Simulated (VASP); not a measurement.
# N2 in VASP: notebook

Runs on N2. Level: LDA. Tasks: single point, relaxation of the atoms.

Everything below comes from runs of VASP 6.6.1. Logs are shortened: lines on timing, memory, paths and dates and some standing lists are left out, and cuts for length are marked.

### Step 1. The cell of the first run

The cell holds a molecule in a box, 2 atoms: a = 9.000 Å, b = 9.500 Å, c = 10.000 Å, α = 90.00°, β = 90.00°, γ = 90.00°.

### Step 2. Single point, LDA

Input file INCAR:

```
SYSTEM = N
  PREC = Accurate
  ENCUT = 520
  EDIFF = 1E-7
  ISMEAR = -1
  SIGMA = 0.02
  LREAL = .False.
  LASPH = .True.
  NELM = 60
  ALGO = Normal
  ISIF = 2
  LWAVE = .False.
  LCHARG = .False.
  NBANDS = 12
```

Input file KPOINTS:

```
Automatic mesh
0
Gamma
  1 1 1
  0 0 0
```

Input file POSCAR:

```
N
1.0
    9.0000000000      0.0000000000      0.0000000000
    0.0000000000      9.5000000000      0.0000000000
    0.0000000000      0.0000000000     10.0000000000
N
2
Direct
    0.5000000000      0.5000000000      0.4453396893
    0.5000000000      0.5000000000      0.5546603107
```

Potentials or basis: VASP PAW LDA potentials, release 64 (N).

Command:

```sh
> cat potpaw_LDA.64/N/POTCAR > POTCAR
> mpirun -np 1 vasp_gam > vasp.out
```

OUTCAR:

```text
SYSTEM = N
   PREC = Accurate
   ENCUT = 520
   EDIFF = 1E-7
   ISMEAR = -1
   LREAL = .False.
   LASPH = .True.
   NELM = 60
   ISIF = 2

 ion  position               nearest neighbor table
   1  0.500  0.500  0.445-   2 1.09
   2  0.500  0.500  0.555-   1 1.09

  LATTYP: Found a simple orthorhombic cell.
 ALAT       =     9.0000000000
 B/A-ratio  =     1.0555555556
 C/A-ratio  =     1.1111111111

  Lattice vectors:

 A1 = (   9.0000000000,   0.0000000000,   0.0000000000)
 A2 = (   0.0000000000,   9.5000000000,   0.0000000000)
 A3 = (   0.0000000000,   0.0000000000,  10.0000000000)

Analysis of symmetry for initial positions (statically):
=====================================================================
 Subroutine PRICEL returns:
 Original cell was already a primitive cell.

 Routine SETGRP: Setting up the symmetry group for a
 simple orthorhombic supercell.

 Subroutine GETGRP returns: Found  8 space group operations
 (whereof  8 operations were pure point group operations)
 out of a pool of  8 trial point group operations.

The static configuration has the point symmetry D_2h.

Analysis of symmetry for dynamics (positions and initial velocities):
=====================================================================
 Subroutine PRICEL returns:
 Original cell was already a primitive cell.

 Routine SETGRP: Setting up the symmetry group for a
 simple orthorhombic supercell.

 Subroutine GETGRP returns: Found  8 space group operations
 (whereof  8 operations were pure point group operations)
 out of a pool of  8 trial point group operations.

The dynamic configuration has the point symmetry D_2h.

 Subroutine INISYM returns: Found  8 space group operations
 (whereof  8 operations are pure point group operations),
 and found     1 'primitive' translations

----------------------------------------------------------------------------------------

                                     Primitive cell

  volume of cell :     855.0000

  direct lattice vectors                    reciprocal lattice vectors
     9.000000000  0.000000000  0.000000000     0.111111111  0.000000000  0.000000000
     0.000000000  9.500000000  0.000000000     0.000000000  0.105263158  0.000000000
     0.000000000  0.000000000 10.000000000     0.000000000  0.000000000  0.100000000

[... 55 lines left out ...]
   LSORBIT =      F    spin-orbit coupling
   LASPH  =      T    aspherical Exc in radial PAW
   ENCUT  =  520.0 eV  38.22 Ry    6.18 a.u.  16.73 17.66 18.59*2*pi/ulx,y,z
   NELM   =     60;   NELMIN=  2; NELMDL= -5     # of ELM steps
   EDIFF  = 0.1E-06   stopping-criterion for ELM
   LREAL  =      F    real-space projection
   EDIFFG = 0.1E-05   stopping-criterion for IOM
   NSW    =      0    number of steps for IOM
   IBRION =     -1    ionic relax: 0-MD 1-quasi-New 2-CG
   NFREE  =      0    steps in history (QN), initial steepest desc. (CG)
   ISIF   =      2    stress and relaxation
   ISYM   =      2    0-nonsym 1-usesym 2-fastsym
   POTIM  = 0.5000    time-step for ionic-motion
   TEBEG  =    0.0;   TEEND  =   0.0 temperature during run
   PSTRESS=    0.0 pullay stress
   NELECT =      10.0000    total number of electrons
   NUPDOWN=      -1.0000    fix difference up-down
   EMIN   =  10.00;   EMAX   =-10.00  energy-range for DOS
   EFERMI =   0.00;   METHOD = LEGACY
   ISMEAR =    -1;   SIGMA  =   0.02  broadening in eV -4-tet -1-fermi 0-gaus
   EFERMI_NEDOS =   21; number of points for ismear=-14 and -15
   IALGO  =     38    algorithm
   IMIX   =      4    mixing-type and parameters
     AMIX     =   0.40;   BMIX     =  1.00
     AMIX_MAG =   1.60;   BMIX_MAG =  1.00
  volume/ion in A,a.u.               =     427.50      2884.91
  Fermi-wavevector in a.u.,A,eV,Ry     =   0.371609  0.702239  1.878872  0.138093
  Thomas-Fermi vector in A             =   1.299861
   LORBIT       =      0    0 simple, 1 ext, 2 COOP (PROOUT), +10 PAW based schemes
   GGA     = CA    functional components
   LHFCALC =     F    Hartree Fock is set to
   AEXX    =    0.0000 exact exchange contribution
   IVDW    =     0    specifies the selected vdW correction
   LEPSILON=     F    determine dielectric tensor
   LRPA    =     F    only Hartree local field effects (RPA)
 non-spin polarized calculation
  energy-cutoff  :      520.00
  volume of cell :      855.00
 maximum number of plane-waves:     11510
 NGX is ok and might be reduce to    70

 number of electron      10.0000000 magnetization

 Free energy of the ion-electron system (eV)
  ---------------------------------------------------
  ext. energy  EPLUGINS =         0.00000000
  ---------------------------------------------------
  free energy    TOTEN  =       -17.48249586 eV

  energy without entropy =      -17.48249586  energy(sigma->0) =      -17.48249586

 E-fermi :  -9.7059     XC(G=0):  -0.6666

 val. band max:      -10.1964305380   @ k =   0.0000   0.0000   0.0000
 cond. band min:      -1.9883690394   @ k =   0.0000   0.0000   0.0000
 fundamental gap:      8.2080614986
 Fermi energy:        -9.7059104787

 k-point     1 :       0.0000    0.0000    0.0000
  band No.  band energies     occupation
      1     -28.3421      2.00000
      2     -13.1772      2.00000
      3     -11.7878      2.00000
      4     -11.7878      2.00000
      5     -10.1964      2.00000
      6      -1.9884      0.00000
      7      -1.9880      0.00000
      8      -0.1474      0.00000
      9       1.2541      0.00000
     10       1.3170      0.00000
     11       1.3225      0.00000
     12       1.4862      0.00000

------------------------ aborting loop because EDIFF is reached ----------------------------------------

  FORCE on cell =-STRESS in cart. coord.  units (eV):
  Direction    XX          YY          ZZ          XY          YZ          ZX
  --------------------------------------------------------------------------------------
  -------------------------------------------------------------------------------------
  Total       -0.0371119     -0.0361012      1.6535059     -0.0000000      0.0000000      0.0000000
  in kB       -0.0695437     -0.0676497      3.0984908     -0.0000000      0.0000000      0.0000000
  external PRESSURE =       0.9870991 kB  Pullay stress =       0.0000000 kB

 VOLUME and BASIS-vectors are now :
 -----------------------------------------------------------------------------
  energy-cutoff  :      520.00
  volume of cell :      855.00
      direct lattice vectors                 reciprocal lattice vectors
     9.000000000  0.000000000  0.000000000     0.111111111  0.000000000  0.000000000
     0.000000000  9.500000000  0.000000000     0.000000000  0.105263158  0.000000000
     0.000000000  0.000000000 10.000000000     0.000000000  0.000000000  0.100000000

 POSITION                                       TOTAL-FORCE (eV/Angst)
 -----------------------------------------------------------------------------------
      4.50000      4.75000      4.45340         0.000000      0.000000     -1.541573
      4.50000      4.75000      5.54660         0.000000      0.000000      1.541573
 -----------------------------------------------------------------------------------
    total drift:                                0.000000      0.000000      0.000000

  FREE ENERGIE OF THE ION-ELECTRON SYSTEM (eV)
  ---------------------------------------------------
  free  energy   TOTEN  =       -17.4824958629 eV

  energy  without entropy=      -17.4824958629  energy(sigma->0) =      -17.48249586
```

stdout:

```text
POSCAR found type information on POSCAR N
 POSCAR found :  1 types and       2 ions
 scaLAPACK will be used
 LDA part: xc-table for (Slater(with rela. corr.)+CA(PZ))
 , standard interpolation
 POSCAR, INCAR and KPOINTS ok, starting setup
 FFT: planning ... GRIDC
 FFT: planning ... GRID_SOFT
 FFT: planning ... GRID
 WAVECAR not read
 entering main loop
```

It took 36 s on 1 thread of Oxide Virtual Turin-like, shared host; peak memory 0.45 GiB.

Results:

| Quantity | Value |
| --- | --- |
| Free energy | -17.4825 eV |
| Largest force | 1.542 eV/Å |
| Gap between the frontier levels | 8.21 eV |

Forces on the atoms (eV/Å):
```
N    0.000  0.000 -1.542
N    0.000  0.000  1.542
```

Levels at points of the mesh, in eV from the valence-band top:
```csv
k point,band 2,band 3,band 4,band 5,band 6,band 7,band 8,band 9
"(0.00, 0.00, 0.00)",-2.98,-1.59,-1.59,0.00,8.21,8.21,10.05,11.45
```

Caveat: the standard files for N, O and F lose accuracy on very short bonds.

### Step 3. Relaxation of the atoms, LDA

Input file INCAR:

```
SYSTEM = N
ALGO     = Normal         ! electronic algorithm
EDIFF    = 1E-6           ! SCF threshold, eV
EDIFFG   = -0.01          ! ionic threshold
ENCUT    = 520            ! plane-wave cutoff, eV
IBRION   = 2              ! ionic algorithm
ISIF     = 2              ! what is computed and relaxed
ISMEAR   = -1             ! smearing method
LASPH    = .TRUE.         ! aspherical terms in the spheres
LCHARG   = .FALSE.        ! write CHGCAR
LREAL    = .FALSE.        ! projectors in reciprocal space
LWAVE    = .FALSE.        ! write WAVECAR
NELM     = 100            ! most SCF steps
NSW      = 60             ! ionic steps
PREC     = Accurate       ! precision mode
SIGMA    = 0.02           ! smearing width, eV
```

Input file KPOINTS:

```
k-points
0
G
  1 1 1
  0 0 0
```

Input file POSCAR:

```
N
1.0
    9.0000000000      0.0000000000      0.0000000000
    0.0000000000      9.5000000000      0.0000000000
    0.0000000000      0.0000000000     10.0000000000
N
2
Direct
    0.5000000000      0.5000000000      0.4445000000
    0.5000000000      0.5000000000      0.5555000000
```

Potentials or basis: VASP PAW LDA potentials, release 64 (N).

Command:

```sh
> cat potpaw_LDA.64/N/POTCAR > POTCAR
> mpirun -np 1 vasp_gam > vasp.out
```

Wall time 78 s (1 thread of Oxide Virtual Turin-like, shared host); peak memory 0.48 GiB.

The run converged. Its results:

```
Free energy                     : -17.4899 eV
Energy gained by relaxing       : 1.9 meV/atom
Ionic steps                     : 4
Gap between the frontier levels : 8.09 eV
```

Forces in eV/Å, atoms in the order of the input:
```
N    0.000  0.000 -0.003
N    0.000  0.000  0.003
```

Step by step:
| step | energy change (eV) | largest force (eV/Å) | pressure (GPa) |
| --- | --- | --- | --- |
| 1 | 0.0000 | 1.0583 | -0.08 |
| 2 | 0.8862 | 21.1637 | 1.32 |
| 3 | -0.0038 | 0.0479 | 0.00 |
| 4 | -0.0038 | 0.0025 | -0.01 |

Final structure:
```
N
1.0
     9.00000    0.00000    0.00000
     0.00000    9.50000    0.00000
     0.00000    0.00000   10.00000
N
2
Cartesian
  4.5000 4.7500 4.4485
  4.5000 4.7500 5.5515
```

Levels at points of the mesh, in eV from the valence-band top:
```
           k point  band 1  band 2  band 3  band 4  band 5  band 6  band 7  band 8  band 9
(0.00, 0.00, 0.00)  -18.00   -3.06   -1.52   -1.52    0.00    8.09    8.09   10.04   11.44
```

Caveat: the standard files for N, O and F lose accuracy on very short bonds.
